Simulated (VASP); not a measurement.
Write the native input for VASP 6.6.1 that does the following.

```
Task                   : single point
Functional             : LDA
Potentials or basis    : VASP PAW LDA potentials, release 64 (H, Si, Hf_pv)
Cutoff                 : 400 eV
k mesh                 : 1 × 1 × 1
Occupations            : fermi-dirac, width 0.02 eV
Spin                   : no spin polarisation
Dipole correction      : no
Further INCAR settings : LREAL = Auto; ALGO = Normal; EDIFF = 1e-06; NBANDS = 71; NELMDL = -8
```

The structure of HfSi20H10 lies in POSCAR:

```
HfSi20H10
1.0
    7.6791800000      0.0000000000      0.0000000000
    0.0000000000      7.6791800000      0.0000000000
    0.0000000000      0.0000000000     18.2543620000
H Si Hf
10 20 1
Direct
    0.4093926695      0.0000000000      0.0547814270
    0.0906086327      0.0000000000      0.0547814270
    0.9093939718      0.0000000000      0.0547814270
    0.5906099349      0.0000000000      0.0547814270
    0.4093926695      0.5000013022      0.0547814270
    0.0906086327      0.5000013022      0.0547814270
    0.9093939718      0.5000013022      0.0547814270
    0.5906099349      0.5000013022      0.0547814270
    0.3129240362      0.4479124073      0.4669294933
    0.7484523087      0.4311788498      0.4694056138
    0.2500006511      0.0000000000      0.1021947521
    0.7500019533      0.0000000000      0.1021947521
    0.2500006511      0.5000013022      0.1021947521
    0.7500019533      0.5000013022      0.1021947521
    0.2458465617      0.2624498970      0.1785491051
    0.7663578663      0.2551444295      0.1772562635
    0.2922447449      0.7474365753      0.1687377516
    0.7810469347      0.7568255986      0.1733667821
    0.0169809797      0.2307668267      0.2503730341
    0.5157581929      0.2770608320      0.2436075279
    0.0307454702      0.7471500863      0.2453331428
    0.5235585049      0.7486736865      0.2560757807
    0.0453954719     -0.0132436015      0.3220490533
    0.5288585500      0.0368789376      0.3193373726
    0.0153922684      0.4761836550      0.3272094637
    0.5055878362      0.4938548126      0.3323370053
    0.2792094989      0.0317742259      0.3880716291
    0.7896546246      0.0312012480      0.3872608640
    0.2515502957      0.3675783091      0.3918022443
    0.7810208903      0.3636325754      0.3892658642
    0.5312937058      0.8004630703      0.4010055240
```

These files were run (other wordings do the same):

INCAR

```
  PREC = Accurate
  ENCUT = 400
  EDIFF = 1E-6
  ISMEAR = -1
  SIGMA = 0.02
  LREAL = Auto
  LASPH = True
  NELM = 120
  ALGO = Normal
  ISIF = 2
  LWAVE = False
  LCHARG = True
  LELF = True
  LVHAR = True
  NBANDS = 71
  GGA_COMPAT = False
  NELMDL = -8
```

KPOINTS

```
regular mesh
0
Gamma
  1 1 1
```

Potentials or basis: VASP PAW LDA potentials, release 64 (H, Si, Hf_pv).

The run is started by

```console
$ cat potpaw_LDA.64/H/POTCAR potpaw_LDA.64/Si/POTCAR potpaw_LDA.64/Hf_pv/POTCAR > POTCAR
$ mpirun -np 1 vasp_gam > vasp.out
```

Results of the run:

```yaml
Largest_force: 1.949 eV/Å
```

Caveat: the k points lie up to 0.82 Å⁻¹ apart, too coarse for converged energies, forces and pressures; the atoms stand as in a frame of molecular dynamics; there is no dipole correction, which matters where the two faces differ.

It took 100 s on 1 thread of Intel(R) Xeon(R) Processor (Emerald Rapids) (shared host), peak memory 0.46 GiB.
